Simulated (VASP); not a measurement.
The system is Nb.

```
CELL_PARAMETERS angstrom
-1.66395 1.66395 1.66395
1.66395 -1.66395 1.66395
1.66395 1.66395 -1.66395
ATOMIC_POSITIONS crystal
Nb 0.00000 0.00000 0.00000
```

```yaml
Program: VASP 6.6.1
Task: relaxation of volume and atoms at fixed shape
Functional: PBEsol
Potentials_or_basis: VASP PAW PBE potentials, release 64 (Nb_sv)
Cutoff: 500 eV
k_mesh: 9 × 9 × 9
Occupations: fermi-dirac, width 0.1 eV
Spin: no spin polarisation
```

At the start: pressure -8.9 GPa; volume 18.43 Å³/atom.

Problem. Where does the relaxation end?

Solution. Over 4 steps the energy falls by 27.7 meV/atom and the volume is 17.48 Å³/atom (-5.1 %); space group Im-3m (No. 229, to 0.1 Å) before and after.

The path:
| step | energy change (eV) | largest force (eV/Å) | pressure (GPa) | volume (Å³) |
| --- | --- | --- | --- | --- |
| 1 | 0.0000 | 0.0000 | -8.93 | 18.43 |
| 2 | 0.0788 | 0.0000 | 22.34 | 15.82 |
| 3 | -0.0277 | 0.0000 | -0.31 | 17.51 |
| 4 | -0.0277 | 0.0000 | -0.03 | 17.48 |

Final structure:
```xyz
1
Lattice="-1.6349 1.6349 1.6349 1.6349 -1.6349 1.6349 1.6349 1.6349 -1.6349" Properties=species:S:1:pos:R:3 pbc="T T T"
Nb    0.0000    0.0000    3.2698
```

Caveat: the PAW data sets were made with another functional, which shifts forces and pressure a little.

Time and hardware: the PBEsol cell relaxation behind this took 68 s of wall time on one MPI rank of Intel Xeon 8481C. Launch command: `mpirun -np 1 vasp_std > vasp.out`. The host was shared with other jobs, which can slow a run.
